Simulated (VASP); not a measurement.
# GaAs (F-43m) in VASP: further runs

Runs on GaAs. Level: LDA. Tasks: single point.

All numbers are computed with VASP 6.6.1; they aren't measurements. Logs are shortened: lines on timing, memory, paths and dates and some standing lists are left out, and cuts for length are marked.

### Step 1. The cell of the first run

It takes space group F-43m (No. 216, cubic). The conventional cell has a = 5.603 Å, b = 5.603 Å, c = 5.603 Å, α = 90.00°, β = 90.00°, γ = 90.00°. Ga (site symmetry -43m) has 4 As at 2.43 Å within 3.2 Å. As (site symmetry -43m) has 4 Ga at 2.43 Å within 3.2 Å.

### Step 2. Single point, LDA

INCAR reads:

```
ALGO     = Normal         # electronic algorithm
EDIFF    = 1E-6           # SCF threshold, eV
ENCUT    = 520            # plane-wave cutoff, eV
ISIF     = 2              # what is computed and relaxed
ISMEAR   = 0              # smearing method
LASPH    = True           # aspherical terms in the spheres
LCHARG   = False          # write CHGCAR
LREAL    = Auto         
LWAVE    = False          # write WAVECAR
NBANDS   = 166            # bands
NELM     = 100            # most SCF steps
PREC     = Accurate       # precision mode
SIGMA    = 0.02           # smearing width, eV
```

KPOINTS reads:

```
k-points
0
Gamma
  3 3 3
```

POSCAR reads:

```
GaAs
1.0
   -5.6033815920      5.6033815920     -5.6033815920
    5.6033815920     -5.6033815920     -5.6033815920
   -5.6033815920     -5.6033815920      5.6033815920
Ga As
16 16
Direct
    0.2500000000      0.7500000000      0.0000000000
    0.0000000000      0.7500000000      0.2500000000
    0.7500000000      0.7500000000      0.5000000000
    0.5000000000      0.5000000000      0.0000000000
    0.5000000000      0.7500000000      0.7500000000
    0.2500000000      0.5000000000      0.2500000000
    0.0000000000      0.5000000000      0.5000000000
    0.7500000000      0.2500000000      0.0000000000
    0.7500000000      0.5000000000      0.7500000000
    0.5000000000      0.2500000000      0.2500000000
    0.2500000000      0.2500000000      0.5000000000
    0.0000000000      0.0000000000      0.0000000000
    0.0000000000      0.2500000000      0.7500000000
    0.7500000000      0.0000000000      0.2500000000
    0.5000000000      0.0000000000      0.5000000000
    0.2500000000      0.0000000000      0.7500000000
    0.5000000000      0.0000000000      0.2500000000
    0.2500000000      1.0000000000      0.5000000000
    1.0000000000      1.0000000000      0.7500000000
    0.7500000000      0.7500000000      0.2500000000
    0.7500000000      1.0000000000      1.0000000000
    0.5000000000      0.7500000000      0.5000000000
    0.2500000000      0.7500000000      0.7500000000
    0.0000000000      0.5000000000      0.2500000000
    1.0000000000      0.7500000000      1.0000000000
    0.7500000000      0.5000000000      0.5000000000
    0.5000000000      0.5000000000      0.7500000000
    0.2500000000      0.2500000000      0.2500000000
    0.2500000000      0.5000000000      0.0000000000
    1.0000000000      0.2500000000      0.5000000000
    0.7500000000      0.2500000000      0.7500000000
    0.5000000000      0.2500000000      0.0000000000
```

Potentials or basis: VASP PAW LDA potentials, release 64 (Ga_d, As).

On the command line:

```
cat potpaw_LDA.64/Ga_d/POTCAR potpaw_LDA.64/As/POTCAR > POTCAR
mpirun -np 1 vasp_std > vasp.out
```

OUTCAR:

```text
EDIFF = 1E-6
   ENCUT = 520
   ISIF = 2
   ISMEAR = 0
   LASPH = True
   LREAL = Auto
   NELM = 100
   PREC = Accurate

 ion  position               nearest neighbor table
   1  0.250  0.750  0.000-  17 2.43  23 2.43  25 2.43  29 2.43
   2  0.000  0.750  0.250-  18 2.43  20 2.43  24 2.43  25 2.43
   3  0.750  0.750  0.500-  19 2.43  20 2.43  22 2.43  26 2.43
   4  0.500  0.500  0.000-  20 2.43  27 2.43  29 2.43  32 2.43
   5  0.500  0.750  0.750-  21 2.43  22 2.43  23 2.43  27 2.43
   6  0.250  0.500  0.250-  22 2.43  24 2.43  28 2.43  29 2.43
[... 24 lines left out ...]
  31  0.750  0.250  0.750-   8 2.43   9 2.43  13 2.43  15 2.43
  32  0.500  0.250  0.000-   4 2.43   8 2.43  10 2.43  16 2.43

  LATTYP: Found a body centered cubic cell.
 ALAT       =    11.2067631840

  Lattice vectors:

 A1 = (  -5.6033815920,   5.6033815920,  -5.6033815920)
 A2 = (   5.6033815920,  -5.6033815920,  -5.6033815920)
 A3 = (  -5.6033815920,  -5.6033815920,   5.6033815920)

Analysis of symmetry for initial positions (statically):
=====================================================================
 Subroutine PRICEL returns following result:

  LATTYP: Found a face centered cubic cell.
 ALAT       =     5.6033815920

  Lattice vectors:

 A1 = (   2.8016907960,  -2.8016907960,   0.0000000000)
 A2 = (   2.8016907960,   0.0000000000,   2.8016907960)
 A3 = (   0.0000000000,  -2.8016907960,   2.8016907960)

  16 primitive cells build up your supercell.

 Routine SETGRP: Setting up the symmetry group for a
 body centered cubic supercell.

 Subroutine GETGRP returns: Found 24 space group operations
 (whereof 24 operations were pure point group operations)
 out of a pool of 48 trial point group operations.

The static configuration has the point symmetry T_d .

Analysis of symmetry for dynamics (positions and initial velocities):
=====================================================================
 Subroutine PRICEL returns following result:

  LATTYP: Found a face centered cubic cell.
 ALAT       =     5.6033815920

  Lattice vectors:

 A1 = (   2.8016907960,  -2.8016907960,   0.0000000000)
 A2 = (   2.8016907960,   0.0000000000,   2.8016907960)
 A3 = (   0.0000000000,  -2.8016907960,   2.8016907960)

  16 primitive cells build up your supercell.

 Routine SETGRP: Setting up the symmetry group for a
 body centered cubic supercell.

 Subroutine GETGRP returns: Found 24 space group operations
 (whereof 24 operations were pure point group operations)
 out of a pool of 48 trial point group operations.

The dynamic configuration has the point symmetry T_d .

 Subroutine INISYM returns: Found 24 space group operations
 (whereof 24 operations are pure point group operations),
 and found    16 'primitive' translations

----------------------------------------------------------------------------------------

                                     Primitive cell

  volume of cell :      43.9836

  direct lattice vectors                    reciprocal lattice vectors
     2.801690796 -2.801690796  0.000000000     0.178463662 -0.178463662 -0.178463662
     2.801690796  0.000000000  2.801690796     0.178463662  0.178463662  0.178463662
     0.000000000 -2.801690796  2.801690796    -0.178463662 -0.178463662  0.178463662

  length of vectors
     3.962189121  3.962189121  3.962189121     0.309108130  0.309108130  0.309108130

  position of ions in fractional coordinates (direct lattice)
     0.000000000  1.000000000  1.000000000
     0.250000000  0.250000000  0.250000000

  ion indices of the primitive-cell ions
   primitive index   ion index
                 1           1
                 2          25

----------------------------------------------------------------------------------------

 KPOINTS: k-points

Automatic generation of k-mesh.
 Grid dimensions read from file:
 generate k-points for:    3    3    3

 Generating k-lattice:

  Cartesian coordinates                     Fractional coordinates (reciprocal lattice)
    -0.029743944  0.000000000 -0.029743944     0.333333333  0.000000000  0.000000000
     0.000000000 -0.029743944 -0.029743944     0.000000000  0.333333333  0.000000000
    -0.029743944 -0.029743944  0.000000000     0.000000000  0.000000000  0.333333333

  Length of vectors
     0.042064289  0.042064289  0.042064289

  Shift w.r.t. Gamma in fractional coordinates (k-lattice)
     0.000000000  0.000000000  0.000000000

 Subroutine IBZKPT returns following result:
 ===========================================

 Found      4 irreducible k-points:

 Following reciprocal coordinates:
            Coordinates               Weight
  0.000000  0.000000  0.000000      1.000000
  0.333333  0.000000  0.000000     12.000000
  0.333333  0.333333  0.000000      8.000000
 -0.333333  0.333333  0.333333      6.000000
   k-points           NKPTS =      4   k-points in BZ     NKDIM =      4   number of bands    NBANDS=    166
   number of dos      NEDOS =    301   number of ions     NIONS =     32
   total plane-waves  NPLWV = 373248
   dimension x,y,z NGX =    72 NGY =   72 NGZ =   72
   dimension x,y,z NGXF=   144 NGYF=  144 NGZF=  144
   ions per type =              16  16
   NGX,Y,Z   is equivalent  to a cutoff of  12.33, 12.33, 12.33 a.u.
   NGXF,Y,Z  is equivalent  to a cutoff of  24.67, 24.67, 24.67 a.u.
 SYSTEM =  unknown system
   PREC   = accura    normal or accurate (medium, high low for compatibility)
   ISTART =      0    job   : 0-new  1-cont  2-samecut
   ICHARG =      2    charge: 1-file 2-atom 10-const
   ISPIN  =      1    spin polarized calculation?
   LNONCOLLINEAR =      F non collinear calculations
   LSORBIT =      F    spin-orbit coupling
   LASPH  =      T    aspherical Exc in radial PAW
   ENCUT  =  520.0 eV  38.22 Ry    6.18 a.u.  18.05 18.05 18.05*2*pi/ulx,y,z
   NELM   =    100;   NELMIN=  2; NELMDL= -5     # of ELM steps
   EDIFF  = 0.1E-05   stopping-criterion for ELM
   LREAL  =      T    real-space projection
   EDIFFG = 0.1E-04   stopping-criterion for IOM
   NSW    =      0    number of steps for IOM
[... 5 lines left out ...]
   TEBEG  =    0.0;   TEEND  =   0.0 temperature during run
   PSTRESS=    0.0 pullay stress
   NELECT =     288.0000    total number of electrons
   NUPDOWN=      -1.0000    fix difference up-down
   EMIN   =  10.00;   EMAX   =-10.00  energy-range for DOS
   EFERMI =   0.00;   METHOD = LEGACY
   ISMEAR =     0;   SIGMA  =   0.02  broadening in eV -4-tet -1-fermi 0-gaus
   EFERMI_NEDOS =   21; number of points for ismear=-14 and -15
   IALGO  =     38    algorithm
   IMIX   =      4    mixing-type and parameters
     AMIX     =   0.40;   BMIX     =  1.00
     AMIX_MAG =   1.60;   BMIX_MAG =  1.00
  volume/ion in A,a.u.               =      21.99       148.41
  Fermi-wavevector in a.u.,A,eV,Ry     =   1.215445  2.296859 20.099990  1.477308
  Thomas-Fermi vector in A             =   2.350832
   LORBIT       =      0    0 simple, 1 ext, 2 COOP (PROOUT), +10 PAW based schemes
   GGA     = CA    functional components
   LHFCALC =     F    Hartree Fock is set to
   AEXX    =    0.0000 exact exchange contribution
   IVDW    =     0    specifies the selected vdW correction
   LEPSILON=     F    determine dielectric tensor
   LRPA    =     F    only Hartree local field effects (RPA)
 non-spin polarized calculation
 Gauss-broadening in eV      SIGMA  =   0.02
  energy-cutoff  :      520.00
  volume of cell :      703.74
 maximum number of plane-waves:     19069
   NGX = 37   NGY = 37   NGZ = 37

 number of electron     287.9999702 magnetization

 Free energy of the ion-electron system (eV)
  ---------------------------------------------------
  ext. energy  EPLUGINS =         0.00000000
  ---------------------------------------------------
  free energy    TOTEN  =      -154.25959145 eV

  energy without entropy =     -154.25959145  energy(sigma->0) =     -154.25959145

 E-fermi :   4.1731     XC(G=0): -10.0313

 val. band max:        4.0595719608   @ k =   0.0000   0.0000   0.0000
 cond. band min:       4.5944875149   @ k =   0.0000   0.0000   0.0000
 fundamental gap:      0.5349155541
 Fermi energy:         4.1731351736

 k-point     1 :       0.0000    0.0000    0.0000
  band No.  band energies     occupation
      1     -11.0377      2.00000
      2     -11.0377      2.00000
      3     -11.0377      2.00000
      4     -11.0009      2.00000
      5     -11.0009      2.00000
      6     -11.0009      2.00000
[... 148 lines left out ...]
    155       6.7486      0.00000
    156       6.7486      0.00000

 k-point     2 :       0.3333    0.0000    0.0000
  band No.  band energies     occupation
      1     -11.0316      2.00000
      2     -11.0288      2.00000
      3     -11.0288      2.00000
      4     -11.0185      2.00000
      5     -11.0112      2.00000
      6     -11.0112      2.00000
[... 148 lines left out ...]
    155       6.5450      0.00000
    156       6.6515      0.00000

 k-point     3 :       0.3333    0.3333    0.0000
  band No.  band energies     occupation
      1     -11.0211      2.00000
      2     -11.0211      2.00000
      3     -11.0211      2.00000
      4     -11.0211      2.00000
      5     -11.0211      2.00000
      6     -11.0211      2.00000
[... 148 lines left out ...]
    155       6.5007      0.00000
    156       6.5007      0.00000

 k-point     4 :      -0.3333    0.3333    0.3333
  band No.  band energies     occupation
      1     -11.0276      2.00000
      2     -11.0276      2.00000
      3     -11.0207      2.00000
      4     -11.0207      2.00000
      5     -11.0207      2.00000
      6     -11.0207      2.00000
[... 148 lines left out ...]
    155       6.6019      0.00000
    156       7.1615      0.00000
 [bands above 156 left out]

------------------------ aborting loop because EDIFF is reached ----------------------------------------

  FORCE on cell =-STRESS in cart. coord.  units (eV):
  Direction    XX          YY          ZZ          XY          YZ          ZX
  --------------------------------------------------------------------------------------
  -------------------------------------------------------------------------------------
  Total        0.7544431      0.7544431      0.7544431     -0.0000000     -0.0000000      0.0000000
  in kB        1.7176176      1.7176176      1.7176176     -0.0000000     -0.0000000      0.0000000
  external PRESSURE =       1.7176176 kB  Pullay stress =       0.0000000 kB

 VOLUME and BASIS-vectors are now :
 -----------------------------------------------------------------------------
  energy-cutoff  :      520.00
  volume of cell :      703.74
      direct lattice vectors                 reciprocal lattice vectors
    -5.603381592  5.603381592 -5.603381592    -0.089231831  0.000000000 -0.089231831
     5.603381592 -5.603381592 -5.603381592     0.000000000 -0.089231831 -0.089231831
    -5.603381592 -5.603381592  5.603381592    -0.089231831 -0.089231831  0.000000000

 POSITION                                       TOTAL-FORCE (eV/Angst)
 -----------------------------------------------------------------------------------
      2.80169     -2.80169     -5.60338        -0.000000      0.000000      0.000000
      2.80169     -5.60338     -2.80169         0.000000      0.000000      0.000000
     -2.80169     -2.80169     -5.60338        -0.000000      0.000000      0.000000
      0.00000      0.00000     -5.60338         0.000000      0.000000      0.000000
     -2.80169     -5.60338     -2.80169        -0.000000      0.000000      0.000000
      0.00000     -2.80169     -2.80169        -0.000000      0.000000      0.000000
[... 24 lines left out ...]
     -7.00423     -1.40085     -1.40085         0.000000     -0.000000     -0.000000
     -1.40085      1.40085     -4.20254        -0.000000     -0.000000     -0.000000
 -----------------------------------------------------------------------------------
    total drift:                                0.000010      0.000010      0.000012

  FREE ENERGIE OF THE ION-ELECTRON SYSTEM (eV)
  ---------------------------------------------------
  free  energy   TOTEN  =      -154.2595914533 eV

  energy  without entropy=     -154.2595914533  energy(sigma->0) =     -154.25959145
```

Run time: 18 min. Hardware: 1 thread of AMD EPYC (Zen 4), shared host; peak memory 0.7 GiB.

What came out:

| Quantity | Value |
| --- | --- |
| Free energy | -154.2596 eV |
| Pressure | 0.2 GPa |
| Band gap on the k mesh | 0.53 eV |

Caveat: semilocal functionals underestimate gaps, and a narrow one can read as zero.

### Step 3. Single point, LDA

INCAR reads:

```
SYSTEM = GaAs
ALGO = Normal ; EDIFF = 1E-6
ENCUT = 500 ; GGA_COMPAT = .False.
ISIF = 2 ; ISMEAR = 0
LASPH = .True. ; LCHARG = .False.
LREAL = .False. ; LWAVE = .False.
NBANDS = 16 ; NELM = 120
PREC = Accurate ; SIGMA = 0.1
```

KPOINTS reads:

```
k-points
0
Gamma
  12 12 12
  0 0 0
```

POSCAR reads:

```
GaAs
1.0
    0.0000000000      2.8016907960      2.8016907960
    2.8016907960      0.0000000000      2.8016907960
    2.8016907960      2.8016907960      0.0000000000
Ga As
1 1
Direct
    0.0000000000      0.0000000000      0.0000000000
    0.7500000000      0.7500000000      0.7500000000
```

Potentials or basis: VASP PAW LDA potentials, release 64 (Ga_d, As).

On the command line:

```
cat potpaw_LDA.64/Ga_d/POTCAR potpaw_LDA.64/As/POTCAR > POTCAR
mpirun -np 1 vasp_std > vasp.out
```

OUTCAR:

```text
SYSTEM = GaAs
   EDIFF = 1E-6
   ENCUT = 500
   ISIF = 2
   ISMEAR = 0
   LASPH = .True.
   LREAL = .False.
   NELM = 120
   PREC = Accurate

 ion  position               nearest neighbor table
   1  0.000  0.000  0.000-   2 2.43   2 2.43   2 2.43   2 2.43
   2  0.750  0.750  0.750-   1 2.43   1 2.43   1 2.43   1 2.43

  LATTYP: Found a face centered cubic cell.
 ALAT       =     5.6033815920

  Lattice vectors:

 A1 = (   0.0000000000,   2.8016907960,   2.8016907960)
[... 643 lines left out ...]
------------------------ aborting loop because EDIFF is reached ----------------------------------------

  FORCE on cell =-STRESS in cart. coord.  units (eV):
  Direction    XX          YY          ZZ          XY          YZ          ZX
  --------------------------------------------------------------------------------------
  -------------------------------------------------------------------------------------
  Total        0.0850917      0.0850917      0.0850917      0.0000000     -0.0000000     -0.0000000
  in kB        3.0996116      3.0996116      3.0996116      0.0000000     -0.0000000     -0.0000000
  external PRESSURE =       3.0996116 kB  Pullay stress =       0.0000000 kB

 VOLUME and BASIS-vectors are now :
 -----------------------------------------------------------------------------
  energy-cutoff  :      500.00
  volume of cell :       43.98
      direct lattice vectors                 reciprocal lattice vectors
     0.000000000  2.801690796  2.801690796    -0.178463662  0.178463662  0.178463662
     2.801690796  0.000000000  2.801690796     0.178463662 -0.178463662  0.178463662
     2.801690796  2.801690796  0.000000000     0.178463662  0.178463662 -0.178463662

 POSITION                                       TOTAL-FORCE (eV/Angst)
 -----------------------------------------------------------------------------------
      0.00000      0.00000      0.00000        -0.000000     -0.000000     -0.000000
      4.20254      4.20254      4.20254         0.000000      0.000000      0.000000
 -----------------------------------------------------------------------------------
    total drift:                                0.000000      0.000000      0.000000

  FREE ENERGIE OF THE ION-ELECTRON SYSTEM (eV)
  ---------------------------------------------------
  free  energy   TOTEN  =        -9.6419715421 eV

  energy  without entropy=       -9.6419714554  energy(sigma->0) =       -9.64197150
```

Run time: 80 s. Hardware: 1 thread of Intel Xeon (Emerald Rapids), shared host; peak memory 0.18 GiB.

What came out:

```yaml
Free_energy: -9.6420 eV
Pressure: 0.3 GPa
Band_gap_on_the_k_mesh: 0.54 eV
```

Caveat: semilocal functionals underestimate gaps, and a narrow one can read as zero.
